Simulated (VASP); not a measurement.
# Zr2N (P4_2/mnm) in VASP: further runs

The runs below take Zr2N through single point, relaxation of cell and atoms, with PBEsol.

Program: VASP 6.6.1. These are calculated values, not measurements. Logs are shortened: lines on timing, memory, paths and dates and some standing lists are left out, and cuts for length are marked.

### 1 The cell of the first run

Symmetry: P4_2/mnm, No. 136, tetragonal system. The conventional cell has a = 5.369 Å, b = 5.369 Å, c = 3.273 Å, α = 90.00°, β = 90.00°, γ = 90.00°. Zr (site symmetry m2m) has 3 N at 2.25 Å and 11 Zr at 3.09 to 3.27 Å within 3.3 Å. N (site symmetry mmm) has 6 Zr at 2.25 Å within 3.0 Å.

### 2 Single point, PBEsol

File INCAR:

```
ALGO = Normal
EDIFF = 1E-7
ENCUT = 520
GGA = PS
ISIF = 2
ISMEAR = 0
LASPH = T
LCHARG = F
LREAL = F
LWAVE = F
NBANDS = 38
NELM = 100
PREC = Accurate
SIGMA = 0.1
```

File KPOINTS:

```
k-points
0
Gamma
  4 4 8
```

File POSCAR:

```
Zr2N
1.0
    5.3686633557      0.0000000000      0.0000000000
    0.0000000000      5.3686633557      0.0000000000
    0.0000000000      0.0000000000      3.2732685970
Zr N
4 2
Direct
    0.2964798177      0.2964798177      0.0000000000
    0.7035201823      0.7035201823      0.0000000000
    0.7964798177      0.2035201823      0.5000000000
    0.2035201823      0.7964798177      0.5000000000
    0.0000000000      0.0000000000      0.0000000000
    0.5000000000      0.5000000000      0.5000000000
```

Potentials or basis: VASP PAW PBE potentials, release 64 (Zr_sv, N).

On the command line:

```console
$ cat potpaw_PBE.64/Zr_sv/POTCAR potpaw_PBE.64/N/POTCAR > POTCAR
$ mpirun -np 1 vasp_std > vasp.out
```

OUTCAR:

```text
EDIFF = 1E-7
   ENCUT = 520
   GGA = PS
   ISIF = 2
   ISMEAR = 0
   LASPH = T
   LREAL = F
   NELM = 100
   PREC = Accurate

 ion  position               nearest neighbor table
   1  0.296  0.296  0.000-   6 2.25   6 2.25   5 2.25   2 3.09   4 3.18   3 3.18   4 3.18   3 3.18
                             4 3.18   4 3.18   3 3.18   3 3.18   2 3.86   2 3.86
   2  0.704  0.704  0.000-   6 2.25   6 2.25   5 2.25   1 3.09   4 3.18   3 3.18   4 3.18   3 3.18
                             3 3.18   3 3.18   4 3.18   4 3.18   1 3.86   1 3.86
   3  0.796  0.204  0.500-   5 2.25   5 2.25   6 2.25   4 3.09   1 3.18   1 3.18   2 3.18   2 3.18
                             2 3.18   2 3.18   1 3.18   1 3.18   4 3.86   4 3.86
   4  0.204  0.796  0.500-   5 2.25   5 2.25   6 2.25   3 3.09   1 3.18   1 3.18   2 3.18   2 3.18
                             1 3.18   1 3.18   2 3.18   2 3.18   3 3.86   3 3.86
   5  0.000  0.000  0.000-   3 2.25   4 2.25   3 2.25   4 2.25   1 2.25   2 2.25
   6  0.500  0.500  0.500-   1 2.25   2 2.25   1 2.25   2 2.25   3 2.25   4 2.25

  LATTYP: Found a simple tetragonal cell.
 ALAT       =     5.3686633557
 C/A-ratio  =     0.6096989847

  Lattice vectors:

 A1 = (   5.3686633557,   0.0000000000,   0.0000000000)
 A2 = (   0.0000000000,   5.3686633557,   0.0000000000)
 A3 = (   0.0000000000,   0.0000000000,   3.2732685970)

Analysis of symmetry for initial positions (statically):
=====================================================================
 Subroutine PRICEL returns:
 Original cell was already a primitive cell.

 Routine SETGRP: Setting up the symmetry group for a
 simple tetragonal supercell.

 Subroutine GETGRP returns: Found 16 space group operations
 (whereof  8 operations were pure point group operations)
 out of a pool of 16 trial point group operations.

The static configuration has the point symmetry D_2h.
 The point group associated with its full space group is D_4h.

Analysis of symmetry for dynamics (positions and initial velocities):
=====================================================================
 Subroutine PRICEL returns:
 Original cell was already a primitive cell.

 Routine SETGRP: Setting up the symmetry group for a
 simple tetragonal supercell.

 Subroutine GETGRP returns: Found 16 space group operations
 (whereof  8 operations were pure point group operations)
 out of a pool of 16 trial point group operations.

The dynamic configuration has the point symmetry D_2h.
 The point group associated with its full space group is D_4h.

 Subroutine INISYM returns: Found 16 space group operations
 (whereof  8 operations are pure point group operations),
 and found     1 'primitive' translations

----------------------------------------------------------------------------------------

                                     Primitive cell

  volume of cell :      94.3439

  direct lattice vectors                    reciprocal lattice vectors
     5.368663356  0.000000000  0.000000000     0.186266103  0.000000000  0.000000000
     0.000000000  5.368663356  0.000000000     0.000000000  0.186266103  0.000000000
     0.000000000  0.000000000  3.273268597     0.000000000  0.000000000  0.305505024

  length of vectors
     5.368663356  5.368663356  3.273268597     0.186266103  0.186266103  0.305505024

  position of ions in fractional coordinates (direct lattice)
     0.296479818  0.296479818  0.000000000
     0.703520182  0.703520182  0.000000000
     0.796479818  0.203520182  0.500000000
     0.203520182  0.796479818  0.500000000
     0.000000000  0.000000000  0.000000000
     0.500000000  0.500000000  0.500000000

  ion indices of the primitive-cell ions
   primitive index   ion index
                 1           1
                 2           2
                 3           3
                 4           4
                 5           5
                 6           6

----------------------------------------------------------------------------------------

 KPOINTS: k-points

Automatic generation of k-mesh.
 Grid dimensions read from file:
 generate k-points for:    4    4    8

 Generating k-lattice:

  Cartesian coordinates                     Fractional coordinates (reciprocal lattice)
     0.046566526  0.000000000  0.000000000     0.250000000  0.000000000  0.000000000
     0.000000000  0.046566526  0.000000000     0.000000000  0.250000000  0.000000000
     0.000000000  0.000000000  0.038188128     0.000000000  0.000000000  0.125000000

  Length of vectors
     0.046566526  0.046566526  0.038188128

  Shift w.r.t. Gamma in fractional coordinates (k-lattice)
     0.000000000  0.000000000  0.000000000

 Subroutine IBZKPT returns following result:
 ===========================================

 Found     30 irreducible k-points:

 Following reciprocal coordinates:
            Coordinates               Weight
  0.000000  0.000000  0.000000      1.000000
  0.250000  0.000000  0.000000      4.000000
[... 52 lines left out ...]
   LHFCALC =     F    Hartree Fock is set to
   AEXX    =    0.0000 exact exchange contribution
   IVDW    =     0    specifies the selected vdW correction
   LEPSILON=     F    determine dielectric tensor
   LRPA    =     F    only Hartree local field effects (RPA)
 non-spin polarized calculation
 Gauss-broadening in eV      SIGMA  =   0.10
  energy-cutoff  :      520.00
  volume of cell :       94.34
 maximum number of plane-waves:      2560
 NGX is ok and might be reduce to    40

 number of electron      57.9999998 magnetization

 Free energy of the ion-electron system (eV)
  ---------------------------------------------------
  ext. energy  EPLUGINS =         0.00000000
  ---------------------------------------------------
  free energy    TOTEN  =       -61.80096354 eV

  energy without entropy =      -61.78409082  energy(sigma->0) =      -61.79252718

 E-fermi :   9.8442     XC(G=0): -11.9616

 val. band max:        9.8233018085   @ k =   0.5000   0.0000   0.2500
 cond. band min:       9.9000996412   @ k =   0.2500   0.2500   0.2500
 fundamental gap:      0.0767978327
 Fermi energy:         9.8441769745

 k-point     1 :       0.0000    0.0000    0.0000
  band No.  band energies     occupation
      1     -38.6585      2.00000
      2     -38.5010      2.00000
      3     -38.5010      2.00000
      4     -38.4367      2.00000
      5     -17.6819      2.00000
      6     -17.0402      2.00000
[... 30 lines left out ...]
     37      12.8282      0.00000
     38      12.8767      0.00000

 k-point     2 :       0.2500    0.0000    0.0000
  band No.  band energies     occupation
      1     -38.6372      2.00000
      2     -38.5272      2.00000
      3     -38.4901      2.00000
      4     -38.4434      2.00000
      5     -17.5731      2.00000
      6     -17.0688      2.00000
[... 30 lines left out ...]
     37      12.7821      0.00000
     38      13.5605      0.00000

 k-point     3 :       0.5000    0.0000    0.0000
  band No.  band energies     occupation
      1     -38.5842      2.00000
      2     -38.5842      2.00000
      3     -38.4651      2.00000
      4     -38.4651      2.00000
      5     -17.3226      2.00000
      6     -17.3226      2.00000
[... 30 lines left out ...]
     37      13.2477      0.00000
     38      13.2477      0.00000

 k-point     4 :       0.2500    0.2500    0.0000
  band No.  band energies     occupation
      1     -38.6176      2.00000
      2     -38.5243      2.00000
      3     -38.5033      2.00000
      4     -38.4534      2.00000
      5     -17.4703      2.00000
      6     -17.0488      2.00000
[... 30 lines left out ...]
     37      13.2566      0.00000
     38      13.5445      0.00000
[... 703 lines left out ...]
      4     -38.4593      2.00000
      5     -17.3492      2.00000
      6     -17.2078      2.00000
[... 30 lines left out ...]
     37      14.0261      0.00000
     38      14.4183      0.00000

 k-point    23 :       0.5000    0.2500    0.3750
  band No.  band energies     occupation
      1     -38.5143      2.00000
      2     -38.5143      2.00000
      3     -38.4650      2.00000
      4     -38.4650      2.00000
      5     -17.3369      2.00000
      6     -17.3369      2.00000
[... 30 lines left out ...]
     37      14.3039      0.00000
     38      14.3039      0.00000

 k-point    24 :       0.5000    0.5000    0.3750
  band No.  band energies     occupation
      1     -38.5082      2.00000
      2     -38.5082      2.00000
      3     -38.4710      2.00000
      4     -38.4710      2.00000
      5     -17.4102      2.00000
      6     -17.4102      2.00000
[... 30 lines left out ...]
     37      14.4902      0.00000
     38      14.4902      0.00000

 [... further k-points ...]

------------------------ aborting loop because EDIFF is reached ----------------------------------------

  FORCE on cell =-STRESS in cart. coord.  units (eV):
  Direction    XX          YY          ZZ          XY          YZ          ZX
  --------------------------------------------------------------------------------------
  -------------------------------------------------------------------------------------
  Total        0.1465190      0.1465190      0.1593157      0.0000000      0.0000000      0.0000000
  in kB        2.4882307      2.4882307      2.7055477      0.0000000      0.0000000      0.0000000
  external PRESSURE =       2.5606697 kB  Pullay stress =       0.0000000 kB

 VOLUME and BASIS-vectors are now :
 -----------------------------------------------------------------------------
  energy-cutoff  :      520.00
  volume of cell :       94.34
      direct lattice vectors                 reciprocal lattice vectors
     5.368663356  0.000000000  0.000000000     0.186266103  0.000000000  0.000000000
     0.000000000  5.368663356  0.000000000     0.000000000  0.186266103  0.000000000
     0.000000000  0.000000000  3.273268597     0.000000000  0.000000000  0.305505024

 POSITION                                       TOTAL-FORCE (eV/Angst)
 -----------------------------------------------------------------------------------
      1.59170      1.59170      0.00000        -0.004356     -0.004356      0.000000
      3.77696      3.77696      0.00000         0.004356      0.004356      0.000000
      4.27603      1.09263      1.63663        -0.004356      0.004356      0.000000
      1.09263      4.27603      1.63663         0.004356     -0.004356      0.000000
      0.00000      0.00000      0.00000        -0.000000      0.000000      0.000000
      2.68433      2.68433      1.63663        -0.000000      0.000000      0.000000
 -----------------------------------------------------------------------------------
    total drift:                                0.000000     -0.000000      0.000000

  FREE ENERGIE OF THE ION-ELECTRON SYSTEM (eV)
  ---------------------------------------------------
  free  energy   TOTEN  =       -61.8009635370 eV

  energy  without entropy=      -61.7840908160  energy(sigma->0) =      -61.79252718
```

It took 46 s on 1 thread of AMD EPYC 9R45 (Zen 5), shared host; peak memory 0.2 GiB.

Results:

| Item | Value |
| --- | --- |
| Free energy | -61.8010 eV |
| Pressure | 0.3 GPa |
| Largest force | 0.006 eV/Å |
| Band gap on the k mesh | zero (bands 29 and 30 overlap by 2.60 eV) |

Forces in eV/Å, atoms in the order of the input:
```
Zr  -0.004 -0.004  0.000
Zr   0.004  0.004  0.000
Zr  -0.004  0.004  0.000
Zr   0.004 -0.004  0.000
N    0.000  0.000  0.000
N    0.000  0.000  0.000
```

Caveat: the PAW data sets were made with another functional, which shifts forces and pressure a little.

### 3 Relaxation of cell and atoms, PBEsol

This run uses another cell than the first one, of 16.15 Å³/atom.

File INCAR:

```
SYSTEM = Zr2N
PREC     = Accurate       ! precision mode
ENCUT    = 600            ! plane-wave cutoff, eV
EDIFF    = 1E-7           ! SCF threshold, eV
ISMEAR   = 0              ! smearing method
SIGMA    = 0.1            ! smearing width, eV
LREAL    = .FALSE.        ! projectors in reciprocal space
LASPH    = .TRUE.         ! aspherical terms in the spheres
NELM     = 60             ! most SCF steps
ALGO     = Normal         ! electronic algorithm
ISIF     = 3              ! what is computed and relaxed
LWAVE    = .FALSE.        ! write WAVECAR
LCHARG   = .FALSE.        ! write CHGCAR
GGA      = PS             ! functional
IBRION   = 2              ! ionic algorithm
NSW      = 80             ! ionic steps
EDIFFG   = -0.01          ! ionic threshold
```

File KPOINTS:

```
Automatic mesh
0
G
  4 4 6
  0 0 0
```

File POSCAR:

```
Zr2N
1.0
    5.4130027300      0.0000000000      0.0000000000
    0.0000000000      5.4130027300      0.0000000000
    0.0000000000      0.0000000000      3.3077891900
Zr N
4 2
Direct
    0.2961254600      0.2961254600      0.0000000000
    0.7038745400      0.7038745400      0.0000000000
    0.7961254600      0.2038745400      0.5000000000
    0.2038745400      0.7961254600      0.5000000000
    0.0000000000      0.0000000000      0.0000000000
    0.5000000000      0.5000000000      0.5000000000
```

Potentials or basis: VASP PAW PBE potentials, release 64 (Zr_sv, N).

On the command line:

```console
$ cat potpaw_PBE.64/Zr_sv/POTCAR potpaw_PBE.64/N/POTCAR > POTCAR
$ mpirun -np 1 vasp_std > vasp.out
```

Wall time 4.4 min (1 thread of AMD EPYC 9R45 (Zen 5), shared host); peak memory 0.26 GiB.

Results (log left out):

| Property | Result |
| --- | --- |
| Free energy | -61.8385 eV |
| Relaxed volume | 15.74 Å³/atom |
| Relaxed cell | a = 5.372 Å, b = 5.372 Å, c = 3.273 Å, α = 90.00°, β = 90.00°, γ = 90.00° |
| Space group after relaxing (to 0.1 Å) | P4_2/mnm (No. 136) |
| Energy gained by relaxing | 6.3 meV/atom |
| Ionic steps | 8 |
| Pressure after relaxing | 0.0 GPa |
| Band gap on the k mesh | zero (bands 29 and 30 overlap by 2.58 eV) |

Step by step:
```
step  energy change (eV)  largest force (eV/Å)  pressure (GPa)  volume (Å³)
   1              0.0000                0.0027           -4.69        96.92
   2              0.0720                0.1547            9.03        90.44
   3             -0.0375                0.0488           -0.05        94.47
   4             -0.0375                0.0500            0.05        94.43
   5             -0.0378                0.0177            0.03        94.42
   6             -0.0378                0.0065            0.02        94.42
   7             -0.0378                0.0102            0.02        94.42
   8             -0.0379                0.0013           -0.05        94.45
```

Final structure:
```yaml
crystal:
  lattice:
    - [5.37229, 0.00000, 0.00000]
    - [0.00000, 5.37229, 0.00000]
    - [0.00000, 0.00000, 3.27261]
  atoms:
    - { symbol: Zr, position: [0.29571, 0.29571, 0.00000] }
    - { symbol: Zr, position: [0.70429, 0.70429, 0.00000] }
    - { symbol: Zr, position: [0.79571, 0.20429, 0.50000] }
    - { symbol: Zr, position: [0.20429, 0.79571, 0.50000] }
    - { symbol: N, position: [0.00000, 0.00000, 0.00000] }
    - { symbol: N, position: [0.50000, 0.50000, 0.50000] }
```

Levels at points of the mesh, in eV from the Fermi level:
```csv
k point,band 28,band 29,band 30,band 31,band 32,band 33
"(0.00, 0.00, 0.00)",0.60,0.82,1.09,1.09,1.37,1.46
"(0.50, 0.00, 0.00)",-0.93,1.51,1.51,1.59,1.59,1.81
"(0.50, 0.50, 0.00)",-1.05,0.98,0.98,1.39,1.39,1.71
"(0.00, 0.00, 0.50)",-1.08,-1.07,-1.07,1.99,1.99,3.17
"(0.50, 0.00, 0.50)",-0.81,-0.70,-0.70,1.59,1.59,3.45
"(0.50, 0.50, 0.50)",-0.89,-0.17,-0.17,1.26,1.26,2.76
```

Caveat: the PAW data sets were made with another functional, which shifts forces and pressure a little.

### 4 Relaxation of cell and atoms, PBEsol

This run uses another cell than the first one, of 16.15 Å³/atom.

File INCAR:

```
PREC = Accurate
ENCUT = 600
EDIFF = 1E-6
ISMEAR = 0
SIGMA = 0.1
LREAL = F
LASPH = T
NELM = 80
ALGO = Normal
ISIF = 3
LWAVE = F
LCHARG = F
GGA = PS
IBRION = 2
NSW = 80
EDIFFG = -0.01
```

File KPOINTS:

```
Automatic mesh
0
Gamma
  4 4 4
```

POSCAR is that of step 3.

On the command line:

```console
$ cat potpaw_PBE.64/Zr_sv/POTCAR potpaw_PBE.64/N/POTCAR > POTCAR
$ mpirun -np 1 vasp_std > vasp.out
```

Run time: 2.4 min. Hardware: 1 thread of AMD EPYC 9R45 (Zen 5), shared host; peak memory 0.24 GiB.

Results (log left out):

| Quantity | Value |
| --- | --- |
| Free energy | -61.7906 eV |
| Relaxed volume | 15.74 Å³/atom |
| Relaxed cell | a = 5.366 Å, b = 5.366 Å, c = 3.279 Å, α = 90.00°, β = 90.00°, γ = 90.00° |
| Space group after relaxing (to 0.1 Å) | P4_2/mnm (No. 136) |
| Energy gained by relaxing | 6.4 meV/atom |
| Ionic steps | 6 |
| Pressure after relaxing | 0.0 GPa |
| Band gap on the k mesh | zero (bands 29 and 30 overlap by 2.60 eV) |

Stress tensor (GPa, compression positive):
```
 0.07  0.00  0.00
 0.00  0.07  0.00
 0.00  0.00 -0.01
```

The path:
```
step  energy change (eV)  largest force (eV/Å)  pressure (GPa)  volume (Å³)
   1              0.0000                0.1119           -4.74        96.92
   2              0.0751                0.1258            9.23        90.37
   3             -0.0383                0.0357           -0.06        94.45
   4             -0.0383                0.0342            0.05        94.40
   5             -0.0384                0.0129            0.05        94.42
   6             -0.0384                0.0008            0.04        94.43
```

Final structure:
```
Zr N
1.0
     5.36601    0.00000    0.00000
     0.00000    5.36601    0.00000
     0.00000    0.00000    3.27937
Zr N
4 2
Direct
  0.29669 0.29669 0.00000
  0.70331 0.70331 0.00000
  0.79669 0.20331 0.50000
  0.20331 0.79669 0.50000
  0.00000 0.00000 0.00000
  0.50000 0.50000 0.50000
```

Levels at points of the mesh, in eV from the Fermi level:
```tsv
k point	band 27	band 28	band 29	band 30	band 31	band 32	band 33	band 34
(0.00, 0.00, 0.00)	0.36	0.59	0.75	1.05	1.05	1.28	1.39	1.39
(0.50, 0.00, 0.00)	-0.98	-0.98	1.47	1.47	1.51	1.51	1.78	1.78
(0.50, 0.50, 0.00)	-1.10	-1.10	0.97	0.97	1.37	1.37	1.62	1.62
(0.00, 0.00, 0.50)	-1.14	-1.14	-1.13	-1.13	1.98	1.98	3.16	3.16
(0.50, 0.00, 0.50)	-0.87	-0.87	-0.76	-0.76	1.55	1.55	3.42	3.42
(0.50, 0.50, 0.50)	-0.92	-0.92	-0.24	-0.24	1.17	1.17	2.67	2.67
```

Caveat: the k points lie up to 0.48 Å⁻¹ apart in the final cell, too coarse for converged energies and pressures of a metal; the PAW data sets were made with another functional, which shifts forces and pressure a little.

### 5 Summary

```csv
task,cell,k mesh,cutoff (eV),gap on the mesh (eV),pressure (GPa),relaxed volume (Å³/atom)
single point,"a = 5.369, b = 5.369, c = 3.273 Å, 6 atoms, atomic positions A",4 × 4 × 8,520,none,0.3,-
relaxation of cell and atoms,"relaxed from a = 5.413, b = 5.413, c = 3.308 Å, 6 atoms, atomic positions B",4 × 4 × 6,600,none,0.0,15.74
relaxation of cell and atoms,"relaxed from a = 5.413, b = 5.413, c = 3.308 Å, 6 atoms, atomic positions B",4 × 4 × 4,600,none,0.0,15.74
```

Alike in all rows: level PBEsol; potentials or basis VASP PAW PBE potentials, release 64 (Zr_sv, N); no spin polarisation; smearing gaussian 0.1 eV.

Caveats: some runs use coarse meshes; the PAW data sets were made with another functional, which shifts forces and pressure a little.

Absolute energies hang on the potentials; compare differences alone.

The gap in the log of VASP goes by the Fermi energy; the results here count the filled bands.